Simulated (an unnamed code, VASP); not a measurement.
## K3I2Br in VASP and in the unnamed code

```
K I Br
1.0
     4.82880    0.00000    0.00000
    -2.41440    4.18186    0.00000
     0.00000    0.00000   12.03080
K I Br
3 2 1
Direct
  0.00000 0.00000 0.50000
  0.33333 0.66667 0.15105
  0.66667 0.33333 0.84895
  0.33333 0.66667 0.67465
  0.66667 0.33333 0.32535
  0.00000 0.00000 0.00000
```

Alike in both runs: functional LDA; k mesh 6 × 6 × 2; occupations gaussian, width 0.05 eV; no spin polarisation.

The unnamed code relaxed the structure, and its values are those at the end. VASP's run is a single point on that final structure, the one shown.

|  | VASP | unnamed code |
| --- | --- | --- |
| version | VASP 6.6.1 | unnamed code |
| potentials or method | VASP PAW LDA potentials, release 64 (K_sv, I, Br) | scalar-relativistic, plane waves, PAW |
| plane-wave cutoff (eV) | 520 | 420 |
| valence electrons in the cell | 48 | 68 |

|  | VASP | unnamed code | unnamed code less VASP |
| --- | --- | --- | --- |
| gap on the k mesh at the Fermi level (eV) | 3.52 | 3.51 | -0.008 |
| least direct gap on the mesh (eV) | 3.52 | 3.51 | -0.008 |
| pressure (GPa) | -1.2 | -1.2 | -0.04 |

LDA's correlation is that of Perdew and Zunger in VASP and of Perdew and Wang (1992) in the unnamed code. VASP's potentials hold 48 valence electrons a cell and the unnamed code's 68, so a difference there can come from the potentials and not from the codes. The unnamed code's warnings: stress scf threshold loose.

Spin-orbit coupling is off throughout.

Time and hardware:

|  | VASP | unnamed code |
| --- | --- | --- |
| wall time | not given | 21 s |
| run on | 1 core | 1 thread |
| processor | Intel Xeon Platinum 8488C (Sapphire Rapids) | Intel Xeon at 2.7 GHz |
| launch command | `mpirun -np 1 vasp_std > vasp.out` | `dft run input.yaml --threads 1 --pin off --max-ram 2048MiB --backend cpu --events-out ev --progress --plain --runs-dir out` |

Each time is that of a single run on a shared host, so it is rough. The unnamed code's time covers its whole relaxation, of 2 steps. The unnamed code was a development build. These times show the scale of the cost.
